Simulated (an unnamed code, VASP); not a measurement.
# One calculation of Bi, two programs

POSCAR

```
Bi
1.0
    3.6406437309      0.0000000000      0.0000000000
   -1.8203218655      3.1528899571      0.0000000000
    0.0000000000      0.0000000000     12.2065582652
Bi
4
Direct
    0.0000000000      1.0000000000      0.0000000000
    0.0000000000      1.0000000000      0.5000000000
    0.3333333333      0.6666666667      0.2500000000
    0.6666666667      0.3333333333      0.7500000000
```

The input INCAR.step1:

```
SYSTEM = Bi
PREC = Accurate ; ENCUT = 520
ISMEAR = -1 ; SIGMA = 0.1
LREAL = .False. ; LASPH = .True.
NELM = 80 ; NBANDS = 38
GGA = PE ; ALGO = Normal
EDIFF = 1E-4 ; LWAVE = .True.
LCHARG = .False.
```

The input INCAR.step2:

```
SYSTEM = Bi
PREC = Accurate ; ENCUT = 520
EDIFF = 1E-7 ; ISMEAR = -1
SIGMA = 0.1 ; LREAL = .False.
LASPH = .True. ; NELM = 80
ALGO = Normal ; ISIF = 2
LWAVE = .False. ; LCHARG = .True.
METAGGA = R2SCAN ; LMIXTAU = .True.
LELF = .True. ; LVHAR = .True.
NBANDS = 38 ; ISTART = 1
```

File KPOINTS:

```
regular mesh
0
Gamma
  12 12 3
  0 0 0
```

Input for the unnamed code:

```yaml
crystal:
  lattice:
    - [3.6406437309, 0.0, 0.0]
    - [-1.8203218655, 3.1528899571, 0.0]
    - [0.0, 0.0, 12.2065582652]
  atoms:
    - { symbol: Bi, position: [0.0, 1.0, 0.0] }
    - { symbol: Bi, position: [0.0, 1.0, 0.5] }
    - { symbol: Bi, position: [0.3333333333, 0.6666666667, 0.25] }
    - { symbol: Bi, position: [0.6666666667, 0.3333333333, 0.75] }
hamiltonian:
  xc: r2scan
  pseudopotentials:
    kind: paw
    paw:
      Bi: "pseudopotentials/Bi.paw"
basis:
  ecutwfc: 500
  fft_grid_basis: typed
kpoints:
  mp_grid: { grid: [12, 12, 3], shift: [0, 0, 0] }
magnetization:
  spin_polarized: false
scf:
  occupations: { method: fermi_dirac, width: 0.1 }
  lower_state_search: "off"
output:
  stress: true
  write_density: true
  write_potential: true
  elf: true
  volumetric_format: npy
```

Alike in both runs: task single point; functional r2SCAN; k mesh 12 × 12 × 3; occupations fermi-dirac, width 0.1 eV; no spin polarisation.

```csv
,VASP,unnamed code
version,VASP 6.6.1,unnamed code
potentials or method,"VASP PAW PBE potentials, release 64 (Bi_d)","plane waves (500 eV) with PAW, scalar-relativistic"
plane-wave cutoff (eV),520,500
valence electrons in the cell,60,60
```

VASP gave:

```
pressure (GPa)                                                : -5.0
traceless stress, the component that is largest in VASP (GPa) : 0.43
```

**Question.** What did the unnamed code give for the same quantities?

**Answer.** Pressure (GPa): -4.9; traceless stress, the component that is largest in VASP (GPa): 0.43.

VASP's potentials were made for PBE, not for r2SCAN. The functional is the same, so the differences come from potentials, cutoffs and numerics.

Spin-orbit coupling is off throughout.

How long it took:

- unnamed code: 44 s of wall time on 1 thread of an Intel Xeon Platinum 8259CL (Skylake/Cascade Lake), started by `dft run input.yaml --threads 1 --pin off --max-ram 3584MiB --backend cpu --events-out ev --progress --plain --runs-dir out`.

Each time is that of a single run on a shared host, so it is rough. A run may also have computed things that aren't shown. The unnamed code was a development build. These times show the scale of the cost.
